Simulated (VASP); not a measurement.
Al2O3, 5 atoms in the cell. The typed cell holds 5 atoms: a = 3.017 Å, b = 3.017 Å, c = 7.575 Å, α = 90.00°, β = 90.00°, γ = 120.00°. 

- Program: VASP 6.6.1
- Task: single point
- Functional: r2SCAN
- Potentials or basis: VASP PAW PBE potentials, release 64 (Al, O)
- Cutoff: 520 eV
- k mesh: 4 × 4 × 2, shifted
- Occupations: gaussian, width 0.01 eV
- Spin: no spin polarisation
- Dipole correction: no
- Further INCAR settings: ALGO = Normal; EDIFF = 1e-06; NBANDS = 20; ISYM = 0

Potentials or basis: VASP PAW PBE potentials, release 64 (Al, O).

Command:

```console
$ cat potpaw_PBE.64/Al/POTCAR potpaw_PBE.64/O/POTCAR > POTCAR
$ cp INCAR.step1 INCAR
$ mpirun -np 1 vasp_std > vasp.out
$ cp INCAR.step2 INCAR
$ mpirun -np 1 vasp_std > vasp.out
```

Hardware: 1 thread of Intel(R) Xeon(R) Platinum 8259CL CPU @ 2.50GHz (Skylake/Cascade Lake) (shared host).

Task: How long does it take, and how much memory?

Result: Wall time 2.7 min on 1 thread of Intel(R) Xeon(R) Platinum 8259CL CPU @ 2.50GHz (Skylake/Cascade Lake) (shared host), peak memory 0.19 GiB. Counts: k points 48.
